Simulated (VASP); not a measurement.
# Os in VASP: notebook, part 2 of 2

VASP 6.6.1. Earlier steps stand in the parts before.

**3. Single point, PBEsol, non-collinear spin, zero start, spin-orbit coupling (last atom moved by 0.08 Å along z, cell strained by -1.0% along z)**

Input file INCAR:

```
SYSTEM = Os
  ALGO = Normal
  EDIFF = 1E-6
  ENCUT = 300
  GGA = PS
  GGA_COMPAT = .False.
  ISIF = 2
  ISMEAR = 1
  LASPH = .True.
  LCHARG = .False.
  LMAXMIX = 4
  LORBIT = 11
  LREAL = .False.
  LSORBIT = .True.
  LWAVE = .False.
  MAGMOM = 0 0 0 0 0 0
  NELM = 200
  PREC = Accurate
  SIGMA = 0.1
```

Input file KPOINTS:

```
Automatic mesh
0
Gamma
  15 15 9
  0 0 0
```

Input file POSCAR:

```
Os
1.0
    2.7341000000      0.0000000000      0.0000000000
   -1.3670500000      2.3678000565      0.0000000000
    0.0000000000      0.0000000000      4.2765030000
Os
2
Direct
    0.6666666700      0.3333333300      0.7500000000
    0.3333333300      0.6666666700      0.2685198000
```

Potentials or basis: VASP PAW PBE potentials, release 64 (Os).

Run with:

```console
$ cat potpaw_PBE.64/Os/POTCAR > POTCAR
$ mpirun -np 1 vasp_ncl > vasp.out
```

OUTCAR:

```text
SYSTEM = Os
   EDIFF = 1E-6
   ENCUT = 300
   GGA = PS
   ISIF = 2
   ISMEAR = 1
   LASPH = .True.
   LORBIT = 11
   LREAL = .False.
   LSORBIT = .True.
   NELM = 200
   PREC = Accurate

 Found    211 irreducible k-points:

 Following reciprocal coordinates:
            Coordinates               Weight
  0.000000  0.000000  0.000000      1.000000
  0.066667 -0.000000  0.000000      6.000000
  0.133333 -0.000000  0.000000      6.000000
  0.200000 -0.000000  0.000000      6.000000
  0.266667 -0.000000  0.000000      6.000000
  0.333333 -0.000000  0.000000      6.000000
   k-points           NKPTS =    211   k-points in BZ     NKDIM =    211   number of bands    NBANDS=     24
   number of dos      NEDOS =    301   number of ions     NIONS =      2
   total plane-waves  NPLWV =   6144
   dimension x,y,z NGX =    16 NGY =   16 NGZ =   24
   dimension x,y,z NGXF=    32 NGYF=   32 NGZF=   48
   ions per type =               2
   NGX,Y,Z   is equivalent  to a cutoff of   9.73,  9.73,  9.33 a.u.
   NGXF,Y,Z  is equivalent  to a cutoff of  19.46, 19.46, 18.66 a.u.
 SYSTEM =  Os
   PREC   = accura    normal or accurate (medium, high low for compatibility)
   ISTART =      0    job   : 0-new  1-cont  2-samecut
   ICHARG =      2    charge: 1-file 2-atom 10-const
   ISPIN  =      1    spin polarized calculation?
   LNONCOLLINEAR =      T non collinear calculations
   LSORBIT =      T    spin-orbit coupling
   LASPH  =      T    aspherical Exc in radial PAW
   ENCUT  =  300.0 eV  22.05 Ry    4.70 a.u.   3.86  3.86  6.04*2*pi/ulx,y,z
   NELM   =    200;   NELMIN=  2; NELMDL= -5     # of ELM steps
   EDIFF  = 0.1E-05   stopping-criterion for ELM
   LREAL  =      F    real-space projection
   EDIFFG = 0.1E-04   stopping-criterion for IOM
   NSW    =      0    number of steps for IOM
   IBRION =     -1    ionic relax: 0-MD 1-quasi-New 2-CG
   NFREE  =      0    steps in history (QN), initial steepest desc. (CG)
   ISIF   =      2    stress and relaxation
   ISYM   =      2    0-nonsym 1-usesym 2-fastsym
   POTIM  = 0.5000    time-step for ionic-motion
   TEBEG  =    0.0;   TEEND  =   0.0 temperature during run

   SCALEE = 1.0000    scale energy and forces
   PSTRESS=    0.0 pullay stress
   NELECT =      16.0000    total number of electrons
   NUPDOWN=      -1.0000    fix difference up-down
   EMIN   =  10.00;   EMAX   =-10.00  energy-range for DOS
   EFERMI =   0.00;   METHOD = LEGACY
   ISMEAR =     1;   SIGMA  =   0.10  broadening in eV -4-tet -1-fermi 0-gaus
   EFERMI_NEDOS =   21; number of points for ismear=-14 and -15
[... 238 lines left out ...]
  ---------------------------------------------------
  free  energy   TOTEN  =       -25.0624654777 eV

  energy  without entropy=      -25.0620377193  energy(sigma->0) =      -25.06232289

 Spin-Orbit-Coupling matrix elements

 Ion:    1  E_soc:     -0.6506470
 l=   1
     0.0000000    -0.0457298    -0.0440377
    -0.0457298     0.0000000    -0.0457298
    -0.0440377    -0.0457298     0.0000000
 l=   2
     0.0000000    -0.0128961     0.0000000    -0.0128961    -0.0512082
    -0.0128961     0.0000000    -0.0369964    -0.0130406    -0.0128961
     0.0000000    -0.0369964     0.0000000    -0.0369964     0.0000000
    -0.0128961    -0.0130406    -0.0369964     0.0000000    -0.0128961
    -0.0512082    -0.0128961     0.0000000    -0.0128961     0.0000000
 l=   3
     0.0000000     0.0000000     0.0000000     0.0000000     0.0000000     0.0000000     0.0000000
     0.0000000     0.0000000     0.0000000     0.0000000     0.0000000     0.0000000     0.0000000
     0.0000000     0.0000000     0.0000000     0.0000000     0.0000000     0.0000000     0.0000000
     0.0000000     0.0000000     0.0000000     0.0000000     0.0000000     0.0000000     0.0000000
     0.0000000     0.0000000     0.0000000     0.0000000     0.0000000     0.0000000     0.0000000
     0.0000000     0.0000000     0.0000000     0.0000000     0.0000000     0.0000000     0.0000000
     0.0000000     0.0000000     0.0000000     0.0000000     0.0000000     0.0000000     0.0000000

 Ion:    2  E_soc:     -0.6506470
 l=   1
     0.0000000    -0.0457298    -0.0440377
    -0.0457298     0.0000000    -0.0457298
    -0.0440377    -0.0457298     0.0000000
 l=   2
     0.0000000    -0.0128961     0.0000000    -0.0128961    -0.0512082
    -0.0128961     0.0000000    -0.0369964    -0.0130406    -0.0128961
     0.0000000    -0.0369964     0.0000000    -0.0369964     0.0000000
    -0.0128961    -0.0130406    -0.0369964     0.0000000    -0.0128961
    -0.0512082    -0.0128961     0.0000000    -0.0128961     0.0000000
 l=   3
     0.0000000     0.0000000     0.0000000     0.0000000     0.0000000     0.0000000     0.0000000
     0.0000000     0.0000000     0.0000000     0.0000000     0.0000000     0.0000000     0.0000000
     0.0000000     0.0000000     0.0000000     0.0000000     0.0000000     0.0000000     0.0000000
     0.0000000     0.0000000     0.0000000     0.0000000     0.0000000     0.0000000     0.0000000
     0.0000000     0.0000000     0.0000000     0.0000000     0.0000000     0.0000000     0.0000000
     0.0000000     0.0000000     0.0000000     0.0000000     0.0000000     0.0000000     0.0000000
     0.0000000     0.0000000     0.0000000     0.0000000     0.0000000     0.0000000     0.0000000

 total charge

# of ion       s       p       d       tot
------------------------------------------
    1        0.669   0.818   6.092   7.579
    2        0.669   0.818   6.092   7.579
--------------------------------------------------
tot          1.337   1.636  12.184  15.157

 magnetization (x)

# of ion       s       p       d       tot
------------------------------------------
    1        0.000  -0.000   0.000   0.000
    2        0.000   0.000   0.000   0.000
--------------------------------------------------
tot          0.000   0.000   0.000   0.000

 magnetization (y)

# of ion       s       p       d       tot
------------------------------------------
    1        0.000   0.000   0.000   0.000
    2        0.000   0.000   0.000   0.000
--------------------------------------------------
tot          0.000   0.000   0.000   0.000

 magnetization (z)

# of ion       s       p       d       tot
------------------------------------------
    1        0.000   0.000  -0.000  -0.000
    2        0.000  -0.000  -0.000  -0.000
--------------------------------------------------
tot          0.000   0.000  -0.000  -0.000
```

OSZICAR:

```text
N       E                     dE             d eps       ncg     rms          rms(c)
DAV:   1     0.608701902625E+02    0.60870E+02   -0.54077E+03 10152   0.816E+02
DAV:   2    -0.233669382232E+02   -0.84237E+02   -0.76512E+02 12832   0.326E+02
DAV:   3    -0.265464745259E+02   -0.31795E+01   -0.31058E+01 11304   0.569E+01
DAV:   4    -0.265869452861E+02   -0.40471E-01   -0.40341E-01 11816   0.597E+00
DAV:   5    -0.265875536565E+02   -0.60837E-03   -0.60828E-03 11472   0.577E-01    0.284E+01
DAV:   6    -0.254212011132E+02    0.11664E+01   -0.12470E+00 10816   0.967E+00    0.138E+01
DAV:   7    -0.250743290038E+02    0.34687E+00   -0.78689E-01 11296   0.755E+00    0.482E+00
DAV:   8    -0.250670300433E+02    0.72990E-02   -0.14022E-02 11304   0.112E+00    0.491E-01
DAV:   9    -0.250624565093E+02    0.45735E-02   -0.61715E-03 10288   0.842E-01    0.269E-01
DAV:  10    -0.250624875370E+02   -0.31028E-04   -0.39189E-05 11936   0.735E-02    0.225E-02
DAV:  11    -0.250624744525E+02    0.13085E-04   -0.26799E-06 10568   0.185E-02    0.187E-02
DAV:  12    -0.250624672247E+02    0.72277E-05   -0.10443E-06  6192   0.134E-02    0.115E-02
DAV:  13    -0.250624653649E+02    0.18598E-05   -0.65351E-07  5280   0.642E-03    0.284E-03
DAV:  14    -0.250624654777E+02   -0.11273E-06   -0.51515E-08  5152   0.307E-03
   1 F= -.25062465E+02 E0= -.25062323E+02  d E =-.427758E-03  mag=     0.0000     0.0000    -0.0000
```

Wall time 41 s (1 thread of Intel Xeon 6975P-C (Granite Rapids), shared host); peak memory 0.21 GiB.

Results:

```yaml
Free_energy: -25.0625 eV
Pressure: 2.2 GPa
Largest_force: 1.529 eV/Å
Net_moment: 0.00 μB per cell
Valence_electrons_inside_the_program's_atomic_spheres: Os 7.58
```

Forces on the atoms (eV/Å):
```
Os   0.000  0.000  1.529
Os   0.000  0.000 -1.529
```

Stress tensor (GPa, compression positive):
```
-0.63  0.00  0.00
 0.00 -0.63  0.00
 0.00  0.00  7.91
```

Moments on the atoms (μB; x, y, z):
```
Os  0.00 0.00 0.00
Os  0.00 0.00 0.00
```

Caveat: the cell differs from its parent crystal (last atom moved by 0.08 Å along z, cell strained by -1.0% along z); the stress differs along the axes, from -1 to 8 GPa; the PAW data sets were made with another functional, which shifts forces and pressure a little.

**4. Single point, PBEsol, non-collinear spin, zero start, spin-orbit coupling (last atom moved by 0.08 Å along z, cell strained by -1.0% along z)**

INCAR: that of step 3 with these lines changed.

```diff
@@ -3,3 +3,3 @@
   EDIFF = 1E-6
-  ENCUT = 300
+  ENCUT = 510
   GGA = PS
@@ -18,2 +18,2 @@
   PREC = Accurate
-  SIGMA = 0.1
+  SIGMA = 0.05
```

Input file KPOINTS:

```
Automatic mesh
0
Gamma
  22 22 12
  0 0 0
```

POSCAR is that of step 3.

Run with:

```console
$ cat potpaw_PBE.64/Os/POTCAR > POTCAR
$ mpirun -np 1 vasp_ncl > vasp.out
```

Wall time 4.5 min (1 thread of Intel Xeon 6975P-C (Granite Rapids), shared host); peak memory 0.58 GiB.

It converged, with:

```
Free energy                                           : -25.0812 eV
Pressure                                              : 4.1 GPa
Largest force                                         : 1.517 eV/Å
Net moment                                            : 0.00 μB per cell
Valence electrons inside the program's atomic spheres : Os 7.53
```

Forces in eV/Å, atoms in the order of the input:
```
Os   0.000  0.000  1.517
Os   0.000  0.000 -1.517
```

Stress tensor (GPa, compression positive):
```
1.62 0.00 0.00
0.00 1.62 0.00
0.00 0.00 9.16
```

Moments on the atoms (μB; x, y, z):
```
Os  0.00 0.00 0.00
Os  0.00 0.00 0.00
```

Caveat: the cell differs from its parent crystal (last atom moved by 0.08 Å along z, cell strained by -1.0% along z); the stress differs along the axes, from 2 to 9 GPa; the PAW data sets were made with another functional, which shifts forces and pressure a little.

**5. Summary**

| level | potentials or basis | cell | k mesh | cutoff (eV) | smearing | dipole correction | tolerance level | purpose | pressure (GPa) | moment (μB) | largest force (eV/Å) |
| --- | --- | --- | --- | --- | --- | --- | --- | --- | --- | --- | --- |
| LDA | VASP PAW LDA potentials, release 64 (Os_sv_GW) | a = 2.716, b = 2.716, c = 4.291 Å, angles 90.0, 90.0, 120.0°, 2 atoms, atomic positions A | 11 × 11 × 6 | 560 | fermi-dirac 0.05 eV | no | - | - | 1.7 | 0.00 | - |
| PBEsol | VASP PAW PBE potentials, release 64 (Os) | a = 2.734, b = 2.734, c = 4.277 Å, angles 90.0, 90.0, 120.0°, 2 atoms, atomic positions B | 15 × 15 × 9 | 300 | methfessel-paxton 0.1 eV | - | screening | energy | 2.2 | 0.00 | 1.53 |
| PBEsol | VASP PAW PBE potentials, release 64 (Os) | a = 2.734, b = 2.734, c = 4.277 Å, angles 90.0, 90.0, 120.0°, 2 atoms, atomic positions B | 22 × 22 × 12 | 510 | methfessel-paxton 0.05 eV | - | screening | energy | 4.1 | 0.00 | 1.52 |

Alike in all rows: task single point; spin non-collinear, zero start, SOC.

Caveats: the PAW data sets were made with another functional, which shifts forces and pressure a little (at least some runs); the stress differs along the axes, from -1 to 8 GPa (at least some runs); the stress differs along the axes, from 2 to 9 GPa (at least some runs).

Total energies depend on the potentials used, so only differences within one code and one set of settings carry meaning.
